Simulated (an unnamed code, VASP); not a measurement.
# Two plane-wave programs on SiTeS

```
CELL_PARAMETERS angstrom
3.13006 0.00000 0.00000
0.00000 3.13006 0.00000
0.00000 0.00000 8.01291
ATOMIC_POSITIONS crystal
Si 0.00000 0.00000 0.69736
Te 0.50000 0.50000 0.04583
S 0.50000 0.50000 0.56690
```

Alike in both runs: task relaxation of cell and atoms; functional PBE; k mesh 14 × 14 × 6; occupations gaussian, width 0.1 eV; no spin polarisation.

|  | VASP | unnamed code |
| --- | --- | --- |
| version | VASP 6.6.1 | unnamed code |
| potentials or method | VASP PAW PBE potentials, release 64 (Si, Te, S) | scalar-relativistic, plane waves, PAW |
| plane-wave cutoff (eV) | 600 | 420 |
| valence electrons in the cell | 16 | 26 |

The unnamed code gave:

```
gap on the k mesh at the Fermi level, each at its own relaxed structure (eV)  : none
relaxed volume (Å³/atom)                                                      : 26.00
relaxed length of the cell vector where the two differ most in proportion (Å) : 8.107
```

Q: Which values does VASP return?

A: gap on the k mesh at the Fermi level, each at its own relaxed structure (eV): none; relaxed volume (Å³/atom): 26.13; relaxed length of the cell vector where the two differ most in proportion (Å): 8.162.

A gap of «none» marks a metal or a gap that the smearing closes. VASP's potentials hold 16 valence electrons a cell and the unnamed code's 26, so a difference there can come from the potentials and not from the codes.

Neither program's run includes spin-orbit coupling.

How long it took:

|  | VASP | unnamed code |
| --- | --- | --- |
| wall time | not given | 263 s |
| run on | 1 core | 1 thread |
| processor | Intel Xeon 8259CL | Intel Xeon at 2.5 GHz (Skylake/Cascade Lake) |
| launch command | `mpirun -np 1 vasp_std > vasp.out` | `dft run input.yaml --threads 1 --pin off --max-ram 2560MiB --backend cpu --events-out ev --progress --plain --runs-dir out` |

Each run was timed once on a shared host, so it is rough. The unnamed code's time covers its whole relaxation, of 7 steps. The unnamed code was a development build. These times show the scale of the cost.
